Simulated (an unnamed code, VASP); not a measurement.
## Two plane-wave programs on Cd2SeS

```
Cd S Se
1.0
     4.38152    0.00000    0.00000
     0.00000    6.19640    0.00000
     0.00000    0.00000    8.43010
Cd S Se
4 2 2
Direct
  0.00000 0.01393 0.00257
  0.50000 0.51393 0.23680
  0.00000 0.99256 0.48667
  0.50000 0.49256 0.75270
  0.50000 0.24643 0.00009
  0.00000 0.74643 0.23928
  0.50000 0.24707 0.48964
  0.00000 0.74707 0.74973
```

Alike in both runs: functional PBE; k mesh 6 × 4 × 4; occupations gaussian, width 0.03 eV; no spin polarisation.

The unnamed code relaxed the structure, and its values are those at the end. VASP's run is a single point on that final structure, the one shown.

|  | VASP | unnamed code |
| --- | --- | --- |
| version | VASP 6.6.1 | unnamed code |
| potentials or method | VASP PAW PBE potentials, release 64 (Cd, S, Se) | scalar-relativistic, plane waves, PAW |
| plane-wave cutoff (eV) | 400 | 420 |
| valence electrons in the cell | 72 | 124 |

VASP gave:

| Quantity | Value |
| --- | --- |
| gap on the k mesh at the Fermi level (eV) | 0.59 |
| least direct gap on the mesh (eV) | 0.59 |
| rms of the force components (eV/Å) | 0.006 |

Problem. Estimate the unnamed code's values.

Solution. gap on the k mesh at the Fermi level (eV): 0.59; least direct gap on the mesh (eV): 0.59; rms of the force components (eV/Å): 0.003.

VASP's potentials hold 72 valence electrons a cell and the unnamed code's 124, so a difference there can come from the potentials and not from the codes.

How long it took:

|  | unnamed code | VASP |
| --- | --- | --- |
| wall time | 15 s | not given |
| run on | 8 threads | 1 core |
| processor | Intel Xeon 6975P-C (Granite Rapids) | virtual AMD Turin |
| launch command | `dft run input.yaml --threads 8 --pin off --max-ram 22528MiB --backend cpu --events-out ev --progress --plain --runs-dir out` | `mpirun -np 1 vasp_std > vasp.out` |

Each time is that of a single run on a host shared with other jobs, which can slow it. The unnamed code's time covers its whole relaxation, of 4 steps. The unnamed code was a development build. These times show the scale of the cost.
